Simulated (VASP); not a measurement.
Input of a VASP 6.6.1 run:

Contents of INCAR:

```
  PREC = Accurate
  ENCUT = 600
  EDIFF = 1E-7
  ISMEAR = -1
  SIGMA = 0.05
  LREAL = False
  LASPH = True
  NELM = 80
  ALGO = Normal
  ISIF = 3
  LWAVE = False
  LCHARG = False
  GGA = PS
  IBRION = 2
  NSW = 80
  EDIFFG = -0.02
  PSTRESS = 50.0
```

KPOINTS

```
regular mesh
0
Gamma
  12 12 12
```

File POSCAR:

```
Ir
1.0
    0.0000000000      1.9156000000      1.9156000000
    1.9156000000      0.0000000000      1.9156000000
    1.9156000000      1.9156000000      0.0000000000
Ir
1
Direct
    0.0000000000      0.0000000000      0.0000000000
```

Potentials or basis: VASP PAW PBE potentials, release 64 (Ir).

The run is started by

```console
$ cat potpaw_PBE.64/Ir/POTCAR > POTCAR
$ mpirun -np 1 vasp_std > vasp.out
```

(1) Predict the band gap on the k mesh.

(2) What does it give for the space group after relaxing (to 0.1 Å)?

## Answers

(1) zero (an odd number of electrons rules out a gap without spin polarisation).

(2) Fm-3m (No. 225).

Caveat: spin-orbit coupling is left out, which moves the levels of the heavy elements.

Cost: the PBEsol cell relaxation behind this took 14 s (wall time) on one MPI rank of Intel Xeon 6975P-C (Granite Rapids). The host was shared, so the time is rough.
